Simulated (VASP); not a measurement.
Input of a VASP 6.6.1 run:

The input INCAR:

```
ALGO     = Normal         # electronic algorithm
EDIFF    = 1E-6           # SCF threshold, eV
ENCUT    = 520            # plane-wave cutoff, eV
GGA      = PE             # functional
ISIF     = 2              # what is computed and relaxed
ISMEAR   = -1             # smearing method
ISYM     = 0            
LASPH    = T              # aspherical terms in the spheres
LCHARG   = F              # write CHGCAR
LREAL    = Auto         
LWAVE    = F              # write WAVECAR
NBANDS   = 170            # bands
NELECT   = 262.0        
NELM     = 80             # most SCF steps
PREC     = Accurate       # precision mode
SIGMA    = 0.05           # smearing width, eV
```

KPOINTS

```
Automatic mesh
0
Gamma
  1 1 1
  0.25 0.25 0.25
```

File POSCAR:

```
Mg32O32F
1.0
    8.4288080000      0.0000000000      0.0000000000
    0.0000000000      8.4288080000      0.0000000000
    0.0000000000      0.0000000000      8.4288080000
O F Mg
32 1 32
Direct
    0.2496520000      0.9948620000      0.9950050000
    0.2479860000      0.0014250000      0.5006130000
    0.2479850000      0.5004780000      0.0015640000
    0.7504090000      0.0008010000      0.0009420000
    0.7479060000      0.0010750000      0.5016190000
    0.7479070000      0.5014820000      0.0012170000
    0.7457220000      0.5019980000      0.5021330000
    0.0003900000      0.2525420000      0.0037560000
    0.9914410000      0.2536850000      0.5109650000
    0.9992030000      0.7513560000      0.0016190000
    0.9998140000      0.7506510000      0.5023840000
    0.5050330000      0.2507990000      0.9944690000
    0.4942530000      0.2531400000      0.5007170000
    0.4980370000      0.7487350000      0.0005690000
    0.4949750000      0.7483810000      0.5011340000
    0.0003880000      0.0036120000      0.2526800000
    0.9992040000      0.0014750000      0.7514960000
    0.9914490000      0.5108250000      0.2538210000
    0.9998140000      0.5022470000      0.7507920000
    0.5050370000      0.9943230000      0.2509340000
    0.4980370000      0.0004270000      0.7488750000
    0.4942560000      0.5005840000      0.2532720000
    0.4949740000      0.5009950000      0.7485210000
    0.2926830000      0.2087650000      0.2089040000
    0.2481190000      0.2541120000      0.7508660000
    0.2481210000      0.7507270000      0.2542450000
    0.2480600000      0.7490920000      0.7492340000
    0.7487900000      0.2523410000      0.2524810000
    0.7478820000      0.2519370000      0.7516570000
    0.7478830000      0.7515200000      0.2520750000
    0.7479700000      0.7507410000      0.7508810000
    0.2019970000      0.3098140000      0.3099470000
    0.2470840000      0.5149400000      0.5150720000
    0.9994860000      0.0013200000      0.0014580000
    0.9953760000      0.0028770000      0.5025350000
    0.9953760000      0.5023930000      0.0030110000
    0.9856160000      0.5018200000      0.5019640000
    0.5003770000      0.0004220000      0.0005620000
    0.5004560000      0.0001430000      0.4993990000
    0.5004580000      0.4992560000      0.0002800000
    0.5064570000      0.5011070000      0.5012500000
    0.2499880000      0.2478960000      0.9865710000
    0.2471000000      0.2367740000      0.5197240000
    0.2487130000      0.7528790000      0.9967010000
    0.2473820000      0.7624490000      0.5044580000
    0.7492860000      0.2503560000      0.9986670000
    0.7472050000      0.2500440000      0.5052590000
    0.7484970000      0.7518460000      0.0006850000
    0.7474700000      0.7529170000      0.5021990000
    0.2499890000      0.9864330000      0.2480370000
    0.2487130000      0.9965560000      0.7530200000
    0.2471100000      0.5195880000      0.2368980000
    0.2473830000      0.5043190000      0.7625810000
    0.7492870000      0.9985260000      0.2504950000
    0.7484970000      0.0005470000      0.7519850000
    0.7472010000      0.5051210000      0.2501840000
    0.7474720000      0.5020570000      0.7530510000
    0.9847660000      0.2533540000      0.2534950000
    0.9941540000      0.2518290000      0.7535380000
    0.9941580000      0.7534020000      0.2519700000
    0.9968760000      0.7518760000      0.7520150000
    0.5138900000      0.2497980000      0.2499370000
    0.5020150000      0.2505340000      0.7511230000
    0.5020160000      0.7509850000      0.2506740000
    0.4991570000      0.7508840000      0.7510230000
```

Potentials or basis: VASP PAW PBE potentials, release 64 (O, F, Mg).

Launch:

```bash
$ cat potpaw_PBE.64/O/POTCAR potpaw_PBE.64/F/POTCAR potpaw_PBE.64/Mg/POTCAR > POTCAR
$ mpirun -np 1 vasp_std > vasp.out
```

Task: Predict the largest force.

Result: 0.442 eV/Å.

Forces in eV/Å, atoms in the order of the input:
```
O   -0.001  0.005  0.004
O   -0.001  0.003  0.000
O   -0.001 -0.001  0.002
O    0.005  0.005  0.005
O   -0.002  0.004  0.002
O   -0.002  0.002  0.003
O   -0.002 -0.001  0.001
O    0.002  0.002  0.001
O    0.001 -0.014  0.004
O   -0.003  0.005  0.005
O    0.006 -0.001  0.002
O    0.003  0.007 -0.004
O   -0.002  0.011 -0.001
O   -0.004 -0.003  0.003
O    0.000 -0.003 -0.001
O    0.002  0.002  0.002
O   -0.005  0.006  0.004
O    0.000  0.003 -0.013
O    0.006  0.002 -0.001
O    0.003 -0.003  0.007
O   -0.005  0.004 -0.003
O   -0.002 -0.001  0.010
O   -0.001 -0.002 -0.003
O    0.207 -0.276 -0.276
O   -0.003  0.006 -0.002
O   -0.003 -0.003  0.007
O   -0.004 -0.005 -0.005
O   -0.002  0.001  0.001
O   -0.001  0.000  0.003
O   -0.001  0.003  0.000
O   -0.004  0.002  0.002
O   -0.207  0.269  0.268
F   -0.003 -0.002 -0.003
Mg  -0.002 -0.004 -0.004
Mg   0.004  0.001  0.000
Mg   0.005  0.001  0.002
Mg  -0.011 -0.003 -0.005
Mg   0.002  0.001  0.001
Mg  -0.001 -0.002 -0.002
Mg  -0.001 -0.002 -0.002
Mg   0.008 -0.001 -0.002
Mg   0.005  0.009 -0.009
Mg  -0.002 -0.008  0.005
Mg   0.000 -0.011  0.003
Mg   0.000  0.016 -0.005
Mg   0.002  0.000 -0.001
Mg   0.002  0.003 -0.002
Mg   0.003 -0.003  0.002
Mg   0.001 -0.006 -0.004
Mg   0.005 -0.010  0.009
Mg  -0.001  0.003 -0.011
Mg  -0.003  0.006 -0.007
Mg   0.000 -0.005  0.018
Mg   0.002 -0.001 -0.001
Mg   0.003  0.001 -0.002
Mg   0.002 -0.001  0.003
Mg   0.000 -0.003 -0.005
Mg  -0.012  0.005  0.004
Mg  -0.004 -0.003  0.002
Mg  -0.004  0.001 -0.003
Mg  -0.001  0.001  0.002
Mg   0.012 -0.006 -0.006
Mg   0.004 -0.003 -0.001
Mg   0.004 -0.001 -0.003
Mg   0.004  0.001  0.001
```

Caveat: the cell carries a net charge on a neutralising background, which shifts energy and pressure.

Timing: the PBE single point behind this (65 atoms in its input) took 12 min of wall time on one MPI rank of Intel Xeon Platinum 8259CL (Skylake/Cascade Lake). The host was shared with other jobs, which can slow a run.
